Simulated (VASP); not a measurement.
Wanted: the native input for a VASP 6.6.1 run.

```yaml
Task: relaxation of the atoms
Functional: revPBE
Potentials_or_basis: VASP PAW PBE potentials, release 64 (N)
Cutoff: 520 eV
k_mesh: 1 × 1 × 1
Occupations: fermi-dirac, width 0.01 eV
Spin: no spin polarisation
Dipole_correction: no
Further_INCAR_settings: ALGO = Normal; EDIFF = 1e-07; IBRION = 2; EDIFFG = -0.01; NSW = 80
```

The structure of N2 lies in POSCAR:

```
N
1.0
   12.0000000000      0.0000000000      0.0000000000
    0.0000000000     12.3000000000      0.0000000000
    0.0000000000      0.0000000000     12.6000000000
N
2
Direct
    0.5000000000      0.5000000000      0.4563492063
    0.5000000000      0.5000000000      0.5436507937
```

One way to write it, as run:

INCAR

```
SYSTEM = N
PREC = Accurate
ENCUT = 520
EDIFF = 1E-7
ISMEAR = -1
SIGMA = 0.01
LREAL = .FALSE.
LASPH = .TRUE.
NELM = 60
ALGO = Normal
ISIF = 2
LWAVE = .FALSE.
LCHARG = .FALSE.
GGA = RE
IBRION = 2
NSW = 80
EDIFFG = -0.01
```

KPOINTS

```
regular mesh
0
G
  1 1 1
  0 0 0
```

Potentials or basis: VASP PAW PBE potentials, release 64 (N).

Command:

```console
$ cat potpaw_PBE.64/N/POTCAR > POTCAR
$ mpirun -np 1 vasp_gam > vasp.out
```

Results of the run:

* Energy gained by relaxing: 10.5 meV/atom
* Ionic steps: 11
* Largest force after relaxing: 0.009 eV/Å
* Gap between the frontier levels: 8.06 eV

Caveat: the standard files for N, O and F lose accuracy on very short bonds; the PAW data sets were made with another functional, which shifts forces and pressure a little.

Wall time 7.5 min on 1 thread of AMD EPYC 7R43 64-Core Processor (Zen 3) (shared host), peak memory 1.5 GiB.
